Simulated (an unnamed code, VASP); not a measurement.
# MnAs in VASP and in the unnamed code

File POSCAR:

```
MnAs
1.0
    3.7100000000      0.0000000000      0.0000000000
   -1.8550000000      3.2129542480      0.0000000000
    0.0000000000      0.0000000000      5.6910000000
As Mn
2 2
Direct
    0.6666666667      0.3333333333      0.7500000000
    0.3333333333      0.6666666667      0.2500000000
    0.0000000000      0.0000000000      0.5000000000
    0.0000000000      0.0000000000      0.0000000000
```

Contents of INCAR.step1:

```
PREC = Accurate
ENCUT = 520
EDIFF = 1E-5
ISMEAR = -1
SIGMA = 0.05
LREAL = F
LASPH = T
NELM = 150
ALGO = Normal
ISIF = 2
LWAVE = T
LCHARG = F
ISPIN = 2
MAGMOM = 0 0 4 4
LORBIT = 11
LMAXMIX = 4
GGA = PE
NBANDS = 30
KPAR = 2
```

INCAR.step2

```
PREC = Accurate
ENCUT = 520
EDIFF = 1E-7
ISMEAR = -1
SIGMA = 0.05
LREAL = F
LASPH = T
NELM = 150
ALGO = Normal
ISIF = 2
LWAVE = F
LCHARG = F
ISPIN = 2
MAGMOM = 0 0 4 4
LORBIT = 11
LMAXMIX = 4
GGA = PE
LHFCALC = T
HFSCREEN = 0.2079
PRECFOCK = Normal
ISTART = 1
NBANDS = 30
KPAR = 2
```

KPOINTS

```
Automatic mesh
0
Gamma
  4 4 3
```

input.yaml

```yaml
crystal:
  lattice:
    - [3.71, 0.0, 0.0]
    - [-1.855, 3.212954248, 0.0]
    - [0.0, 0.0, 5.691]
  atoms:
    - { symbol: As, position: [0.6666666667, 0.3333333333, 0.75] }
    - { symbol: As, position: [0.3333333333, 0.6666666667, 0.25] }
    - { symbol: Mn, position: [0.0, 0.0, 0.5], spin: 4.0 }
    - { symbol: Mn, position: [0.0, 0.0, 0.0], spin: 4.0 }
hamiltonian:
  xc: hse06
  pseudopotentials: { kind: paw }
magnetization:
  spin_polarized: true
kpoints:
  mp_grid: { grid: [4, 4, 3] }
  band_path:
    path:
      - [[0.0, 0.0, 0.0], [0.5, 0.0, 0.0], [0.3333333333, 0.3333333333, 0.0], [0.0, 0.0, 0.0], [0.0, 0.0, 0.5], [0.5, 0.0, 0.5], [0.3333333333, 0.3333333333, 0.5], [0.0, 0.0, 0.5]]
      - [[0.5, 0.0, 0.5], [0.5, 0.0, 0.0]]
      - [[0.3333333333, 0.3333333333, 0.0], [0.3333333333, 0.3333333333, 0.5]]
    npoints: 4
scf:
  occupations: { method: fermi_dirac, width: 0.05 }
  n_extra_bands: 10
output:
  forces: true
  stress: true
  eigenvalues: true
  fatbands: false
  write_density: true
  write_potential: true
  elf: true
  volumetric_format: npy
```

Alike in both runs: functional HSE06; k mesh 4 × 4 × 3; occupations fermi-dirac, width 0.05 eV; collinear spin.

|  | VASP | unnamed code |
| --- | --- | --- |
| version | VASP 6.6.1 | unnamed code |
| potentials or method | VASP PAW PBE potentials, release 64 (As, Mn_pv) | unnamed-code PAW |
| plane-wave cutoff (eV) | 520 | 420 |
| valence electrons in the cell | 36 | 60 |
| task | single point | band structure |

VASP gave:

| Item | Value |
| --- | --- |
| gap on the k mesh at the Fermi level (eV) | none |
| pressure (GPa) | 9.2 |
| traceless stress, the component that is largest in VASP (GPa) | 0.09 |
| net moment per atom (μB) | 1.99 |
| size of the moment on the site where the two differ most (μB) | 4.10 |

What did the unnamed code give for the same quantities?

gap on the k mesh at the Fermi level (eV): none; pressure (GPa): 9.3; traceless stress, the component that is largest in VASP (GPa): 0.03; net moment per atom (μB): 1.99; size of the moment on the site where the two differ most (μB): 4.04.

Site moments also hang on the region over which each program counts them. A gap of «none» marks a metal or a gap that the smearing closes. VASP's potentials hold 36 valence electrons a cell and the unnamed code's 60, so a difference there can come from the potentials and not from the codes.

The k mesh is coarse, so the values compare programs but aren't converged. Noted on the unnamed code's run: the magnetic or orbital state may not be the lowest.

Run times:

- unnamed code: 5.2 min of wall time on 2 threads of an Intel Xeon Platinum 8488C (Sapphire Rapids), started by `dft run input.yaml --threads 2 --pin off --max-ram 5632MiB --backend cpu --events-out ev --progress --plain --runs-dir out`.

Each time is that of a single run on a host shared with other jobs, which can slow it. A run may also have computed things that aren't shown. The unnamed code was a development build. These times show the scale of the cost.
